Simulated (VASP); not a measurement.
Input of a VASP 6.6.1 run:

Contents of POSCAR:

```
WS2
1.0
    3.2439172508      0.0000000000      0.0000000000
   -1.6219586254      2.8093147470      0.0000000000
    0.0000000000      0.0000000000     30.8325707176
W S
1 2
Direct
    0.3333333333      0.6666666667      0.2918991116
    0.6666666667      0.3333333333      0.3417929883
    0.6666666667      0.3333333333      0.2420052349
```

Contents of INCAR.step1:

```
SYSTEM = WS2
ALGO = Normal
DIPOL = 0.5 0.5 0.292
EDIFF = 1E-4
ENCUT = 520
GGA = PE
GGA_COMPAT = .FALSE.
IDIPOL = 3
ISMEAR = 0
LASPH = .TRUE.
LCHARG = .FALSE.
LDIPOL = .TRUE.
LMAXMIX = 4
LNONCOLLINEAR = .TRUE.
LREAL = .FALSE.
LSORBIT = .TRUE.
LWAVE = .TRUE.
MAGMOM = 0 0 0 0 0 0 0 0 0
NBANDS = 39
NELM = 150
PREC = Accurate
SIGMA = 0.01
```

Contents of INCAR.step2:

```
SYSTEM = WS2
ALGO = Normal
DIPOL = 0.5 0.5 0.292
EDIFF = 1E-6
ENCUT = 520
GGA_COMPAT = .FALSE.
IDIPOL = 3
ISIF = 2
ISMEAR = 0
ISTART = 1
LASPH = .TRUE.
LCHARG = .FALSE.
LDIPOL = .TRUE.
LMAXMIX = 4
LMIXTAU = .TRUE.
LNONCOLLINEAR = .TRUE.
LORBIT = 11
LORBMOM = .TRUE.
LREAL = .FALSE.
LSORBIT = .TRUE.
LWAVE = .FALSE.
MAGMOM = 0 0 0 0 0 0 0 0 0
METAGGA = R2SCAN
NBANDS = 39
NELM = 150
PREC = Accurate
SIGMA = 0.01
```

The input KPOINTS:

```
k-points
0
G
  12 12 1
  0 0 0
```

Potentials or basis: VASP PAW PBE potentials, release 64 (W_sv, S).

The run is started by

```console
$ cat potpaw_PBE.64/W_sv/POTCAR potpaw_PBE.64/S/POTCAR > POTCAR
$ cp INCAR.step1 INCAR
$ mpirun -np 1 vasp_ncl > vasp.out
$ cp INCAR.step2 INCAR
$ mpirun -np 1 vasp_ncl > vasp.out
```

Task: Predict the net moment.

Result: 0.00 μB per cell.

Task: Predict the largest force.

Result: 0.045 eV/Å.

Forces on the atoms (eV/Å):
```
W    0.000  0.000  0.000
S    0.000  0.000  0.045
S    0.000  0.000 -0.045
```

Caveat: the cell differs from its parent crystal (strain +2.0%); the PAW data sets were made with another functional, which shifts forces and pressure a little.

The r2SCAN single point with spin-orbit coupling behind this (3 atoms in its input) needed 2.5 h of wall time on one MPI rank of Intel Xeon 8259CL. The host was shared, so the time is rough.
